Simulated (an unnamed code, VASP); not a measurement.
**Al: VASP beside the unnamed code**

```xyz
2
Lattice="2.8125 0.0000 0.0000 -1.4062 2.4357 0.0000 0.0000 0.0000 4.8669" Properties=species:S:1:pos:R:3 pbc="T T T"
Al    0.0000    1.6238    1.2167
Al    1.4062    0.8119    3.6501
```

Alike in both runs: functional PBE-based screened hybrid with a share of 0.25 of exact exchange and HFSCREEN = 0.3; k mesh 6 × 6 × 3; occupations fermi-dirac, width 0.05 eV; no spin polarisation.

|  | VASP | unnamed code |
| --- | --- | --- |
| version | VASP 6.6.1 | unnamed code |
| potentials or method | VASP PAW PBE potentials, release 64 (Al) | unnamed-code PAW |
| plane-wave cutoff (eV) | 520 | 420 |
| valence electrons in the cell | 6 | 6 |
| task | single point | band structure |

```csv
,VASP,unnamed code,unnamed code less VASP
gap on the k mesh at the Fermi level (eV),none,none,-
pressure (GPa),1.4,1.3,-0.06
"traceless stress, the component that is largest in VASP (GPa)",-6.08,-6.15,-0.072
```

VASP's potentials were made for PBE, not for PBE-based screened hybrid. A gap of «none» marks a metal or a gap that the smearing closes.

The k mesh is coarse, so the values compare programs but aren't converged.

Cost of the runs:

- unnamed code: 13 s of wall time on 1 NVIDIA H100 GPU, with 2 threads of an AMD EPYC 7R13 (Zen 3).

Each run was timed once on a shared host, so it is rough. A run may also have computed things that aren't shown. The unnamed code was a development build.
